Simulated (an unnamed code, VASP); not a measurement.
## One calculation of InSb, two programs

```
In Sb
1.0
     0.00000    3.31742    3.31742
     3.31742    0.00000    3.31742
     3.31742    3.31742    0.00000
In Sb
1 1
Direct
  0.00000 0.00000 0.00000
  0.25000 0.25000 0.25000
```

Alike in both runs: task relaxation of cell and atoms; functional PBE; k mesh 12 × 12 × 12; occupations fermi-dirac, width 0.15 eV; no spin polarisation.

|  | VASP | unnamed code |
| --- | --- | --- |
| version | VASP 6.6.1 | unnamed code |
| potentials or method | VASP PAW PBE potentials, release 64 (In_d, Sb) | scalar-relativistic, plane waves, PAW |
| plane-wave cutoff (eV) | 600 | 420 |
| valence electrons in the cell | 18 | 28 |

```csv
,VASP,unnamed code,unnamed code less VASP
"gap on the k mesh at the Fermi level, each at its own relaxed structure (eV)",none,none,-
relaxed volume (Å³/atom),36.55,36.55,-0.002
relaxed length of the cell vector where the two differ most in proportion (Å),4.693,4.693,-0.0001
```

A gap of «none» marks a metal or a gap that the smearing closes. VASP's potentials hold 18 valence electrons a cell and the unnamed code's 28, so a difference there can come from the potentials and not from the codes.

Spin-orbit coupling is off throughout.

Cost of the runs:

- unnamed code: 96 s of wall time on 1 thread of an AMD EPYC (Zen 3), started by `dft run input.yaml --threads 1 --pin off --max-ram 2560MiB --backend cpu --events-out ev --progress --plain --runs-dir out`.

Each run was timed once on a host shared with other jobs, which can slow it. The unnamed code's time covers its whole relaxation, of 4 steps. The unnamed code was a development build. These times show the scale of the cost.
